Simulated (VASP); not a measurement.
## CoSn: single point with PBEsol

The system is CoSn.

```
Co Sn
1.0
     5.21972    0.00000    0.00000
    -2.60986    4.52041    0.00000
     0.00000    0.00000    4.16847
Co Sn
3 3
Direct
  0.00000 0.50000 0.00000
  0.50000 0.50000 0.00000
  0.50000 0.00000 0.00000
  0.66667 0.33333 0.50000
  0.33333 0.66667 0.50000
  0.00000 0.00000 0.00000
```

```json
{
  "Program": "VASP 6.6.1",
  "Task": "single point",
  "Functional": "PBEsol",
  "Potentials or basis": "VASP PAW PBE potentials, release 64 (Co, Sn_d)",
  "Cutoff": "600 eV",
  "k mesh": "9 × 9 × 8",
  "Occupations": "gaussian, width 0.1 eV",
  "Spin": "no spin polarisation"
}
```

```
Pressure               : 0.0 GPa
Band gap on the k mesh : zero (an odd number of electrons rules out a gap without spin polarisation)
```

Stress tensor (GPa, compression positive):
```
 0.01  0.00  0.00
 0.00  0.01  0.00
 0.00  0.00 -0.09
```

Levels at points of the mesh, in eV from the Fermi level:
| k point | band 30 | band 31 | band 32 | band 33 | band 34 | band 35 | band 36 | band 37 | band 38 | band 39 |
| --- | --- | --- | --- | --- | --- | --- | --- | --- | --- | --- |
| (0.00, 0.00, 0.00) | -0.44 | -0.43 | -0.43 | -0.40 | -0.40 | 0.54 | 0.70 | 1.44 | 1.44 | 3.01 |
| (0.00, 0.00, 0.50) | -0.96 | -0.96 | -0.50 | -0.49 | -0.49 | -0.38 | -0.38 | -0.17 | 0.54 | 1.42 |

Run time: 5.6 min on 1 thread of Oxide Virtual Turin-like Processor (shared host), peak memory 0.37 GiB.

Caveat: the PAW data sets were made with another functional, which shifts forces and pressure a little; spin-orbit coupling is left out, which moves the levels of the heavy elements; the run has no spin polarisation. Spin polarisation is off, so any magnetic state and its effect on volume and gap are missing.
